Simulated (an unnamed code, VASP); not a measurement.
# Two plane-wave programs on MgO

```
Mg O
1.0
     4.16071    0.00000    0.00000
     0.00000   -4.16071    0.00000
     0.00000    0.00000   -4.16071
Mg O
4 4
Direct
  0.91163 0.08837 0.07499
  0.50000 0.50000 0.00000
  0.50000 0.00000 0.50000
  0.00000 0.50000 0.50000
  0.50000 0.00000 0.00000
  0.00000 0.50000 0.00000
  0.00000 0.00000 0.50000
  0.50000 0.50000 0.50000
```

Alike in both runs: task single point; functional LDA; k mesh 6 × 6 × 6; occupations gaussian, width 0.05 eV; no spin polarisation.

|  | VASP | unnamed code |
| --- | --- | --- |
| version | VASP 6.6.1 | unnamed code |
| potentials or method | VASP PAW LDA potentials, release 64 (Mg, O), cutoff 520 eV | scalar-relativistic, plane waves, PAW |
| valence electrons in the cell | 32 | 64 |

The unnamed code gave:

* gap on the k mesh at the Fermi level (eV): 4.88
* least direct gap on the mesh (eV): 4.88
* pressure (GPa): 10.7
* traceless stress, the component that is largest in VASP (GPa): -2.36
* rms of the force components (eV/Å): 1.580

What did VASP give for the same quantities?

gap on the k mesh at the Fermi level (eV): 4.88; least direct gap on the mesh (eV): 4.88; pressure (GPa): 9.4; traceless stress, the component that is largest in VASP (GPa): -2.50; rms of the force components (eV/Å): 1.635.

LDA's correlation is that of Perdew and Zunger in VASP and of Perdew and Wang (1992) in the unnamed code. Atom by atom the forces differ by 0.059 eV/Å (rms over components). VASP's potentials hold 32 valence electrons a cell and the unnamed code's 64, so a difference there can come from the potentials and not from the codes.

Cost of the runs:

|  | VASP | unnamed code |
| --- | --- | --- |
| wall time | not given | 17 s |
| run on | 1 core | 2 threads |
| processor | Intel Xeon 6975P-C | Arm Neoverse N1 |
| launch command | `mpirun -np 1 vasp_std > vasp.out` | `dft run input.yaml --threads 2 --pin off --max-ram 4096MiB --backend cpu --events-out ev --progress --plain --runs-dir out` |

Each run was timed once on a shared host, so it is rough. A run may also have computed things that aren't shown. The unnamed code was a development build. These times show the scale of the cost.
